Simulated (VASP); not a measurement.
Write the native input for VASP 6.6.1 that does the following.

- Task: electric field gradients
- Functional: LDA
- Potentials or basis: VASP PAW LDA potentials, release 64 (B)
- Cutoff: 420 eV
- k mesh: 16 × 16 × 16
- Occupations: fermi-dirac, width 0.08 eV
- Spin: no spin polarisation
- Dipole correction: no
- Further INCAR settings: ALGO = Normal; EDIFF = 1e-08; NBANDS = 8

The structure of B lies in POSCAR:

```
B
1.0
    0.0000000000      1.4130573554      1.4130573554
    1.4130573554      0.0000000000      1.4130573554
    1.4130573554      1.4130573554      0.0000000000
B
1
Direct
    0.0000000000      0.0000000000      0.0000000000
```

This cell differs from its parent crystal: functional lda, volume scaled by 0.96.

One way to write it, as run:

INCAR

```
  ALGO = Normal
  EDIFF = 1E-8
  ENCUT = 420
  GGA_COMPAT = F
  ISIF = 2
  ISMEAR = -1
  LASPH = T
  LCHARG = F
  LEFG = T
  LREAL = F
  LWAVE = F
  NBANDS = 8
  NELM = 120
  PREC = Accurate
  SIGMA = 0.08
```

KPOINTS

```
k-points
0
Gamma
  16 16 16
```

Potentials or basis: VASP PAW LDA potentials, release 64 (B).

Run with:

```bash
$ cat potpaw_LDA.64/B/POTCAR > POTCAR
$ mpirun -np 1 vasp_std > vasp.out
```

It gave:

- Pressure: 3.0 GPa

Caveat: without QUAD_EFG the Cq values of the log hold for a quadrupole moment of 1 mb, not for the nuclei.

It took 5.5 s on 1 thread of Intel Xeon 8259CL, on a shared host, peak memory 0.1 GiB.
